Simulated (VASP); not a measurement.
**Al2ClF: single point with PBE**

The system is Al2ClF.

```
Al Cl F
1.0
     0.00000    0.00000   -3.00275
     2.88960   -4.27728    0.00000
    -8.66879   -4.27728    0.00000
Al Cl F
4 2 2
Cartesian
  -5.7792 -6.1551 -3.0027
  -2.8896 -1.8779 -3.0027
  -2.8896 -6.6767 -3.0027
  0.0000 -2.3994 -3.0027
  -2.8896 -4.2773 -3.0027
  -8.6688 -4.2773 -3.0027
  -5.7792 -4.2773 -3.0027
  0.0000 -4.2773 -3.0027
```

- Program: VASP 6.6.1
- Task: single point
- Functional: PBE
- Potentials or basis: VASP PAW PBE potentials, release 64 (Al, Cl, F)
- Cutoff: 520 eV
- k mesh: 8 × 4 × 2
- Occupations: gaussian, width 0.2 eV
- Spin: no spin polarisation
- Dipole correction: no
- Further INCAR settings: ALGO = Normal; EDIFF = 1e-07; NBANDS = 30

| Item | Value |
| --- | --- |
| Pressure | -0.1 GPa |
| Largest force | 0.020 eV/Å |
| Band gap on the k mesh | zero (bands 20 and 21 overlap by 0.64 eV) |

Forces in eV/Å, atoms in the order of the input:
```
Al  -0.020 -0.003  0.000
Al  -0.020 -0.003  0.000
Al   0.020  0.003  0.000
Al   0.020  0.003  0.000
Cl   0.000  0.000  0.000
Cl   0.000  0.000  0.000
F    0.000  0.000  0.000
F    0.000  0.000  0.000
```

Stress tensor (GPa, compression positive):
```
-0.17  0.02  0.00
 0.02  0.00  0.00
 0.00  0.00 -0.21
```

Levels at points of the mesh, in eV from the Fermi level:
| k point | band 18 | band 19 | band 20 | band 21 | band 22 | band 23 |
| --- | --- | --- | --- | --- | --- | --- |
| (0.00, 0.00, 0.00) | -1.73 | -1.17 | -1.17 | 0.44 | 2.76 | 3.03 |
| (0.50, 0.00, 0.00) | -0.66 | -0.62 | -0.38 | -0.24 | 0.45 | 0.82 |
| (0.00, 0.50, 0.00) | -1.72 | -1.15 | -1.15 | 0.85 | 0.85 | 3.89 |
| (0.50, 0.50, 0.00) | -1.53 | 0.14 | 0.14 | 0.87 | 0.87 | 1.06 |
| (0.00, 0.00, 0.50) | -1.71 | -1.17 | -1.17 | 0.87 | 0.87 | 4.97 |
| (0.50, 0.00, 0.50) | -1.35 | -0.51 | -0.51 | 0.23 | 0.23 | 0.70 |
| (0.00, 0.50, 0.50) | -1.61 | -1.17 | -1.14 | 0.11 | 2.76 | 2.97 |
| (0.50, 0.50, 0.50) | -0.67 | -0.62 | -0.24 | 0.83 | 0.96 | 1.85 |

It took 3.3 min on 1 thread of AMD EPYC 7R43 64-Core Processor (Zen 3) (shared host), peak memory 0.25 GiB.
